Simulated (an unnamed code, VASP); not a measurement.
**GeP5 in VASP and in the unnamed code**

```
Ge P
1.0
     0.00000    3.70664    3.70664
     3.70664    0.00000    3.70664
     3.70664    3.70664    0.00000
Ge P
1 5
Direct
  0.00000 0.00000 0.00000
  0.25000 0.25000 0.25000
  0.61138 0.61138 0.61138
  0.16587 0.61138 0.61138
  0.61138 0.61138 0.16587
  0.61138 0.16587 0.61138
```

Change from the starting cell: species swapped into the CaAu5 type (F-43m, No. 216).

Alike in both runs: functional PBE; k mesh 10 × 10 × 10; occupations gaussian, width 0.1 eV; no spin polarisation.

The unnamed code relaxed the structure, and its values are those at the end. VASP's run is a single point on that final structure, the one shown.

|  | VASP | unnamed code |
| --- | --- | --- |
| version | VASP 6.6.1 | unnamed code |
| potentials or method | VASP PAW PBE potentials, release 64 (Ge_d, P) | scalar-relativistic, plane waves, PAW |
| plane-wave cutoff (eV) | 520 | 420 |
| valence electrons in the cell | 39 | 39 |

```csv
,VASP,unnamed code,unnamed code less VASP
gap on the k mesh at the Fermi level (eV),none,none,-
pressure (GPa),-0.2,0.0,+0.20
rms of the force components (eV/Å),0.038,0.002,-0.0362
```

A gap of «none» marks a metal or a gap that the smearing closes. The functional is the same, so the differences come from potentials, cutoffs and numerics.

Time and hardware:

- unnamed code: 53 s of wall time on 1 thread of an Intel Xeon at 2.5 GHz (Skylake/Cascade Lake), started by `dft run input.yaml --threads 1 --pin off --max-ram 2560MiB --backend cpu --events-out ev --progress --plain --runs-dir out`.

Each time is that of a single run on a host shared with other jobs, which can slow it. The unnamed code's time covers its whole relaxation, of 2 steps. The unnamed code was a development build.
